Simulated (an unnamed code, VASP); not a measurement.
# One calculation of SnSO, two programs

```
Sn O S
1.0
     3.44441    0.00000    0.00000
    -1.72220    2.98294    0.00000
     0.00000    0.00000   29.11079
Sn O S
1 1 1
Direct
  0.00000 0.00000 0.31604
  0.33333 0.66667 0.34742
  0.66667 0.33333 0.26402
```

Change from the starting cell: hydrostatic strain +0.5%.

Alike in both runs: task single point; functional HSE06; k mesh 6 × 6 × 1; no spin polarisation.

|  | VASP | unnamed code |
| --- | --- | --- |
| version | VASP 6.6.1 | unnamed code |
| potentials or method | VASP PAW PBE potentials, release 64 (Sn_d, O, S) | plane waves, PAW |
| plane-wave cutoff (eV) | 520 | 420 |
| occupations | gaussian, width 0.01 eV | fixed |
| valence electrons in the cell | 26 | 26 |

```csv
,VASP,unnamed code,unnamed code less VASP
gap on the k mesh at the Fermi level (eV),1.80,1.83,+0.026
rms of the force components (eV/Å),0.080,0.075,-0.0057
```

Atom by atom the forces differ by 0.032 eV/Å (rms over components). The unnamed code's warnings: stress exchange threshold loose, stress scf threshold loose.

Run times:

|  | VASP | unnamed code |
| --- | --- | --- |
| wall time | not given | 68 s |
| run on | 1 core | 4 threads |
| processor | AMD EPYC 7571 | Arm Neoverse V2 |
| launch command | `mpirun -np 1 vasp_std > vasp.out` | `dft run input.yaml --threads 4 --pin off --max-ram 5529MiB --backend cpu --events-out ev --progress --plain --runs-dir out` |

Each run was timed once on a shared host, so it is rough. A run may also have computed things that aren't shown. The unnamed code was a development build. These times show the scale of the cost.
